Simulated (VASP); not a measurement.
Write the native input for VASP 6.6.1 that does the following.

| Property | Result |
| --- | --- |
| Task | relaxation of cell and atoms |
| Functional | revPBE |
| Potentials or basis | VASP PAW PBE potentials, release 64 (Ni) |
| Cutoff | 600 eV |
| k mesh | 9 × 9 × 13 |
| Occupations | fermi-dirac, width 0.1 eV |
| Spin | no spin polarisation |
| Dipole correction | no |
| Further INCAR settings | ALGO = Normal; EDIFF = 1e-06; IBRION = 2; EDIFFG = -0.01; NSW = 80; ISIF = 3 |

The structure of Ni lies in POSCAR:

```
Ni
1.0
    3.9540713024      0.0000000000      0.0000000000
   -1.9770356512      3.4243261962      0.0000000000
    0.0000000000      0.0000000000      2.4238457083
Ni
3
Direct
    0.0000000000      0.0000000000      0.0000000000
    0.3333333333      0.6666666667      0.5000000000
    0.6666666667      0.3333333333      0.5000000000
```

One way to write it, as run:

INCAR

```
PREC = Accurate ; ENCUT = 600
EDIFF = 1E-6 ; ISMEAR = -1
SIGMA = 0.1 ; LREAL = False
LASPH = True ; NELM = 100
ALGO = Normal ; ISIF = 3
LWAVE = False ; LCHARG = False
GGA = RE ; IBRION = 2
NSW = 80 ; EDIFFG = -0.01
```

KPOINTS

```
Automatic mesh
0
Gamma
  9 9 13
```

Potentials or basis: VASP PAW PBE potentials, release 64 (Ni).

Command:

```bash
$ cat potpaw_PBE.64/Ni/POTCAR > POTCAR
$ mpirun -np 1 vasp_std > vasp.out
```

It gave:

* Relaxed volume: 11.30 Å³/atom
* Relaxed cell: a = 4.023 Å, b = 4.023 Å, c = 2.419 Å, α = 90.00°, β = 90.00°, γ = 120.00°
* Space group after relaxing (to 0.05 Å): P6/mmm (No. 191)
* Energy gained by relaxing: 9.5 meV/atom
* Ionic steps: 8
* Pressure after relaxing: 0.0 GPa
* Band gap on the k mesh: zero (band 15 reaches 9.16 eV, above the bottom of band 16 at 8.62 eV)

Caveat: the PAW data sets were made with another functional, which shifts forces and pressure a little; the run has no spin polarisation.

Run time: 5.6 min on 1 thread of AMD EPYC 7R13 Processor (Zen 3), with other jobs on the host, peak memory 0.16 GiB.
